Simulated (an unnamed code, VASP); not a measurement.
# Ir in VASP and in the unnamed code

```
Ir
1.0
     2.69917    0.00000    0.00000
    -1.34959    2.33755    0.00000
     0.00000    0.00000    4.38033
Ir
2
Direct
  0.66667 0.33333 0.75000
  0.33333 0.66667 0.25000
```

Alike in both runs: functional PBEsol; dispersion D3(BJ); k mesh 14 × 14 × 8; no spin polarisation.

The unnamed code relaxed the structure, and its values are those at the end. VASP's run is a single point on that final structure, the one shown.

|  | VASP | unnamed code |
| --- | --- | --- |
| version | VASP 6.6.1 | unnamed code |
| potentials or method | VASP PAW PBE potentials, release 64 (Ir), cutoff 520 eV | plane waves, PAW |
| occupations | methfessel-paxton of order 1, width 0.1 eV | cold |
| valence electrons in the cell | 18 | 34 |

|  | VASP | unnamed code | unnamed code less VASP |
| --- | --- | --- | --- |
| pressure (GPa) | 1.2 | 0.0 | -1.18 |

VASP's potentials were made for PBE, not for PBEsol. VASP's potentials hold 18 valence electrons a cell and the unnamed code's 34, so a difference there can come from the potentials and not from the codes.

Spin-orbit coupling is off throughout.
